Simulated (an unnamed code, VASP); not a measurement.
CoSi: VASP beside the unnamed code

```
CELL_PARAMETERS angstrom
2.78133 0.00000 0.00000
0.00000 2.78133 0.00000
0.00000 0.00000 2.78133
ATOMIC_POSITIONS crystal
Co 0.00000 0.00000 0.00000
Si 0.50000 0.50000 0.50000
```

Alike in both runs: task relaxation of cell and atoms; functional PBE-based screened hybrid with a share of 0.25 of exact exchange and HFSCREEN = 0.3; k mesh 5 × 5 × 5; occupations fermi-dirac, width 0.05 eV; collinear spin.

|  | VASP | unnamed code |
| --- | --- | --- |
| version | VASP 6.6.1 | unnamed code |
| potentials or method | VASP PAW PBE potentials, release 64 (Co, Si) | unnamed-code PAW |
| plane-wave cutoff (eV) | 600 | 420 |
| valence electrons in the cell | 13 | 21 |

```csv
,VASP,unnamed code,unnamed code less VASP
"gap on the k mesh at the Fermi level, each at its own relaxed structure (eV)",none,none,-
net moment per atom (μB),0.44,0.44,0.000
size of the moment on the site where the two differ most (μB),0.97,1.03,+0.066
relaxed volume (Å³/atom),10.63,10.64,+0.004
relaxed length of the cell vector where the two differ most in proportion (Å),2.771,2.771,+0.0004
```

VASP's potentials were made for PBE, not for PBE-based screened hybrid. Site moments also hang on the region over which each program counts them. A gap of «none» marks a metal or a gap that the smearing closes. VASP's potentials hold 13 valence electrons a cell and the unnamed code's 21, so a difference there can come from the potentials and not from the codes.

The k mesh is coarse, so the values compare programs but aren't converged. Noted on the unnamed code's run: the magnetic or orbital state may not be the lowest; the plane-wave basis is chosen anew once the cell has moved, so the energies of steps on either side of that aren't comparable.

Time and hardware:

- unnamed code: 37 s of wall time on 1 NVIDIA H100 GPU, with 2 threads of an AMD EPYC 7R13 (Zen 3).

Each run was timed once on a shared host, so it is rough. The unnamed code's time covers its whole relaxation, of 4 steps. The unnamed code was a development build.
